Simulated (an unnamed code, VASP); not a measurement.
# Two plane-wave programs on MnO2

```
CELL_PARAMETERS angstrom
1.42843 0.82471 4.58393
-1.42843 0.82471 4.58393
0.00000 -1.64941 4.58393
ATOMIC_POSITIONS crystal
Mn 0.00000 0.00000 0.00000
O 0.26436 0.26436 0.26436
O 0.73564 0.73564 0.73564
```

Alike in both runs: task single point; functional PBEsol; k mesh 6 × 6 × 6; occupations gaussian, width 0.1 eV; collinear spin.

|  | VASP | unnamed code |
| --- | --- | --- |
| version | VASP 6.6.1 | unnamed code |
| potentials or method | VASP PAW PBE potentials, release 64 (Mn_sv, O) | scalar-relativistic, plane waves, PAW |
| plane-wave cutoff (eV) | 700 | 420 |
| valence electrons in the cell | 27 | 27 |

The unnamed code gave:

| Property | Result |
| --- | --- |
| gap on the k mesh at the Fermi level (eV) | 0.78 |
| least direct gap on the mesh (eV) | 0.83 |
| pressure (GPa) | -2.0 |
| traceless stress, the component that is largest in VASP (GPa) | 1.39 |
| rms of the force components (eV/Å) | 0.078 |
| net moment per atom (μB) | 1.00 |
| size of the moment on the site where the two differ most (μB) | 2.49 |

Problem. Estimate VASP's values.

Solution. gap on the k mesh at the Fermi level (eV): 0.77; least direct gap on the mesh (eV): 0.82; pressure (GPa): -2.2; traceless stress, the component that is largest in VASP (GPa): 1.25; rms of the force components (eV/Å): 0.084; net moment per atom (μB): 1.00; size of the moment on the site where the two differ most (μB): 2.73.

VASP's potentials were made for PBE, not for PBEsol. Site moments also hang on the region over which each program counts them. Atom by atom the forces differ by 0.006 eV/Å (rms over components).

The k mesh is coarse, so the values compare programs but aren't converged.

Time and hardware:

|  | VASP | unnamed code |
| --- | --- | --- |
| wall time | not given | 5.3 s |
| run on | 1 core | 1 thread |
| processor | Intel Xeon 6975P-C (Granite Rapids) | Intel Xeon Platinum 8259CL (Skylake/Cascade Lake) |
| launch command | `mpirun -np 1 vasp_std > vasp.out` | `dft run input.yaml --threads 1 --pin off --max-ram 1331MiB --backend cpu --events-out ev --progress --plain --runs-dir out` |

Each time is that of a single run on a host shared with other jobs, which can slow it. A time includes anything else that the run computed. The unnamed code was a development build.
